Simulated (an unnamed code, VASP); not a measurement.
Two plane-wave programs on Sc4Al

```xyz
10
Lattice="-2.4736 -4.2845 0.0000 2.4736 1.4282 5.2738 -7.4209 4.2845 0.0000" Properties=species:S:1:pos:R:3 pbc="T T T"
Sc   -2.4736    1.4282    0.2672
Sc   -7.4209    1.4282    0.2672
Sc    0.0000    0.0000    1.6588
Sc   -4.9473    0.0000    1.6588
Sc   -2.4736    1.4282    3.6149
Sc   -7.4209    1.4282    3.6149
Sc    0.0000    0.0000    5.0065
Sc   -4.9473    0.0000    5.0065
Al   -2.4736   -1.4282    2.6369
Al   -4.9473    2.8563    2.6369
```

Alike in both runs: task single point; functional PBE; k mesh 6 × 6 × 4; occupations gaussian, width 0.2 eV; no spin polarisation.

|  | VASP | unnamed code |
| --- | --- | --- |
| version | VASP 6.6.1 | unnamed code |
| potentials or method | VASP PAW PBE potentials, release 64 (Sc_sv, Al) | scalar-relativistic, plane waves, PAW |
| plane-wave cutoff (eV) | 520 | 420 |
| valence electrons in the cell | 94 | 94 |

|  | VASP | unnamed code | unnamed code less VASP |
| --- | --- | --- | --- |
| gap on the k mesh at the Fermi level (eV) | none | none | - |
| pressure (GPa) | 0.1 | 0.1 | -0.06 |
| traceless stress, the component that is largest in VASP (GPa) | -0.24 | -0.24 | -0.001 |
| rms of the force components (eV/Å) | 0.004 | 0.003 | -0.0003 |

Atom by atom the forces differ by 0.001 eV/Å (rms over components). A gap of «none» marks a metal or a gap that the smearing closes.

Run times:

|  | VASP | unnamed code |
| --- | --- | --- |
| wall time | not given | 12 s |
| run on | 1 core | 1 thread |
| processor | Intel Xeon 6975P-C (Granite Rapids) | AMD EPYC 9R45 (Zen 5) |
| launch command | `mpirun -np 1 vasp_std > vasp.out` | `dft run input.yaml --threads 1 --pin off --max-ram 2560MiB --backend cpu --events-out ev --progress --plain --runs-dir out` |

Each time is that of a single run on a host shared with other jobs, which can slow it. A run may also have computed things that aren't shown. The unnamed code was a development build.
